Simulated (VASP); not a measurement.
Here is a VASP 6.6.1 calculation.

Contents of INCAR:

```
PREC     = Accurate       # precision mode
ENCUT    = 500            # plane-wave cutoff, eV
EDIFF    = 1E-6           # SCF threshold, eV
ISMEAR   = 0              # smearing method
SIGMA    = 0.01           # smearing width, eV
LREAL    = F              # projectors in reciprocal space
LASPH    = T              # aspherical terms in the spheres
NELM     = 120            # most SCF steps
ALGO     = Normal         # electronic algorithm
ISIF     = 2              # what is computed and relaxed
LWAVE    = F              # write WAVECAR
LCHARG   = F              # write CHGCAR
GGA      = PS             # functional
NBANDS   = 26             # bands
GGA_COMPAT= F
```

Contents of KPOINTS:

```
Automatic mesh
0
Gamma
  6 6 2
```

Contents of POSCAR:

```
AgCl
1.0
    4.0048622527      0.0000000000      0.0000000000
   -2.0024311263      3.4683124495      0.0000000000
    0.0000000000      0.0000000000      6.2010356586
Ag Cl
2 2
Direct
    0.0000000000      0.0000000000      0.0000000000
    0.0000000000      0.0000000000      0.5000000000
    0.3333333333      0.6666666667      0.2500000000
    0.6666666667      0.3333333333      0.7500000000
```

Potentials or basis: VASP PAW PBE potentials, release 64 (Ag, Cl).

The run is started by

```bash
$ cat potpaw_PBE.64/Ag/POTCAR potpaw_PBE.64/Cl/POTCAR > POTCAR
$ mpirun -np 1 vasp_std > vasp.out
```

Q: What does it give for the band gap on the k mesh?

A: 0.74 eV.

Q: What does it give for the pressure?

A: -2.7 GPa.

Stress tensor (GPa, compression positive):
```
-2.38  0.00  0.00
 0.00 -2.38  0.00
 0.00  0.00 -3.21
```

Caveat: the k points lie up to 0.51 Å⁻¹ apart; semilocal functionals underestimate gaps, and a narrow one can read as zero; the PAW data sets were made with another functional, which shifts forces and pressure a little.

Time and hardware: the PBEsol single point behind this (4 atoms in its input) took 29 s of wall time on one MPI rank of Intel Xeon Platinum 8259CL (Skylake/Cascade Lake). The host was shared, so the time is rough.
